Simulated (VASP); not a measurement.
Input of a VASP 6.6.1 run:

Contents of INCAR:

```
PREC     = Accurate       # precision mode
ENCUT    = 500            # plane-wave cutoff, eV
EDIFF    = 1E-6           # SCF threshold, eV
ISMEAR   = 0              # smearing method
SIGMA    = 0.02           # smearing width, eV
LREAL    = False          # projectors in reciprocal space
LASPH    = True           # aspherical terms in the spheres
NELM     = 120            # most SCF steps
ALGO     = Normal         # electronic algorithm
ISIF     = 2              # what is computed and relaxed
LWAVE    = False          # write WAVECAR
LCHARG   = False          # write CHGCAR
GGA      = PE             # functional
NBANDS   = 16             # bands
GGA_COMPAT= False
```

File KPOINTS:

```
Automatic mesh
0
Gamma
  8 8 8
```

POSCAR

```
CdS
1.0
    0.0000000000      2.9930180601      2.9456039126
    2.9930180601      0.0000000000      2.9456039126
    2.9930180601      2.9930180601      0.0000000000
Cd S
1 1
Direct
    0.0000000000      0.0000000000      0.0000000000
    0.2500000000      0.2500000000      0.2500000000
```

Potentials or basis: VASP PAW PBE potentials, release 64 (Cd, S).

The run is started by

```bash
$ cat potpaw_PBE.64/Cd/POTCAR potpaw_PBE.64/S/POTCAR > POTCAR
$ mpirun -np 1 vasp_std > vasp.out
```

(1) Estimate the pressure.

(2) Estimate the band gap on the k mesh.

Results:

(1) -0.5 GPa.

(2) 0.98 eV.

Caveat: the cell differs from its parent crystal (strained cell).

Cost: the PBE single point behind this (2 atoms in its input) took 92 s of wall time on one MPI rank of AMD EPYC 7R13. The host was shared with other jobs.
